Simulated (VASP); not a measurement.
A run of VASP 6.6.1 is set up as follows.

The input INCAR:

```
  PREC = Accurate
  ENCUT = 600
  EDIFF = 1E-6
  ISMEAR = 0
  SIGMA = 0.05
  LREAL = False
  LASPH = True
  NELM = 80
  ALGO = Normal
  ISIF = 3
  LWAVE = False
  LCHARG = False
  GGA = PS
  IBRION = 2
  NSW = 80
  EDIFFG = -0.01
```

Contents of KPOINTS:

```
regular mesh
0
Gamma
  14 14 8
```

Contents of POSCAR:

```
Sc
1.0
    3.3100000000      0.0000000000      0.0000000000
   -1.6550000000      2.8665440865      0.0000000000
    0.0000000000      0.0000000000      5.2761400000
Sc
2
Direct
    0.3333333333      0.6666666667      0.7500000000
    0.6666666667      0.3333333333      0.2500000000
```

Potentials or basis: VASP PAW PBE potentials, release 64 (Sc_sv).

Launch:

```console
$ cat potpaw_PBE.64/Sc_sv/POTCAR > POTCAR
$ mpirun -np 1 vasp_std > vasp.out
```

Task: Estimate the relaxed cell.

Result: a = 3.276 Å, b = 3.276 Å, c = 5.082 Å, α = 90.00°, β = 90.00°, γ = 120.00°.

Task: What does it give for the space group after relaxing (to 0.1 Å)?

Result: P6_3/mmc (No. 194).

Task: What does it give for the relaxed volume?

Result: 23.62 Å³/atom.

Task: Predict the band gap on the k mesh.

Result: Zero (bands 11 and 12 overlap by 1.58 eV).

Final structure:
```
Sc
1.0
     3.27606    0.00000    0.00000
    -1.63803    2.83715    0.00000
     0.00000    0.00000    5.08234
Sc
2
Direct
  0.33333 0.66667 0.75000
  0.66667 0.33333 0.25000
```

Caveat: the PAW data sets were made with another functional, which shifts forces and pressure a little.

Timing: the PBEsol cell relaxation behind this (2 atoms in its input) took 5.1 min of wall time on one MPI rank of Intel Xeon Platinum 8259CL (Skylake/Cascade Lake). The host was shared with other jobs, which can slow a run.
